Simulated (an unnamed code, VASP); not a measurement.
# One calculation of F, two programs

The input INCAR:

```
ALGO = Normal
EDIFF = 1E-6
EDIFFG = -0.005
ENCUT = 600
GGA = PE
IBRION = 2
ISIF = 3
ISMEAR = -1
LASPH = T
LCHARG = F
LREAL = F
LWAVE = F
NELM = 80
NSW = 60
PREC = Accurate
SIGMA = 0.08
```

Contents of KPOINTS:

```
k-points
0
Gamma
  18 18 18
```

Contents of POSCAR:

```
F
1.0
   -1.4812480342      1.4812480342      1.4812480342
    1.4812480342     -1.4812480342      1.4812480342
    1.4812480342      1.4812480342     -1.4812480342
F
1
Direct
    0.0000000000      0.0000000000      0.0000000000
```

Input for the unnamed code:

```yaml
crystal:
  lattice:
    - [-1.4812480342, 1.4812480342, 1.4812480342]
    - [1.4812480342, -1.4812480342, 1.4812480342]
    - [1.4812480342, 1.4812480342, -1.4812480342]
  atoms:
    - { symbol: F, position: [0.0, 0.0, 0.0] }
kpoints:
  mp_grid: { grid: [18, 18, 18] }
scf:
  occupations: { method: fermi_dirac, width: 0.08 }
hamiltonian:
  xc: pbe
  pseudopotentials: { kind: paw }
output:
  forces: true
  stress: true
  write_density: true
  write_potential: true
  elf: true
  volumetric_format: npy
relax:
  f_tol: 0.005
  max_steps: 40
  cell: {}
```

Alike in both runs: task relaxation of cell and atoms; functional PBE; k mesh 18 × 18 × 18; occupations fermi-dirac, width 0.08 eV; no spin polarisation.

|  | VASP | unnamed code |
| --- | --- | --- |
| version | VASP 6.6.1 | unnamed code |
| potentials or method | VASP PAW PBE potentials, release 64 (F) | PAW with the unnamed code's default frozen-core files, scalar-relativistic |
| plane-wave cutoff (eV) | 600 | 420 |
| valence electrons in the cell | 7 | 7 |

The unnamed code gave:

| Quantity | Value |
| --- | --- |
| relaxed volume (Å³/atom) | 10.15 |
| relaxed cell length with the largest relative difference (Å) | 2.362 |

Estimate VASP's values.

relaxed volume (Å³/atom): 9.99; relaxed cell length with the largest relative difference (Å): 2.350.

Noted on VASP's run: the volume moved by over 15 %.

Run times:

|  | unnamed code | VASP |
| --- | --- | --- |
| wall time | 14 s | not given |
| run on | 1 thread | 1 core |
| processor | Arm Neoverse V1 | Intel Xeon Platinum 8175M (Skylake/Cascade Lake) |
| launch command | `dft run input.yaml --threads 1 --pin off --max-ram 2048MiB --backend cpu --events-out ev --progress --plain --runs-dir out` | `mpirun -np 1 vasp_std > vasp.out` |

Each run was timed once on a shared host, so it is rough. The unnamed code's time covers its whole relaxation, of 11 steps. The unnamed code was a development build. These times show the scale of the cost.
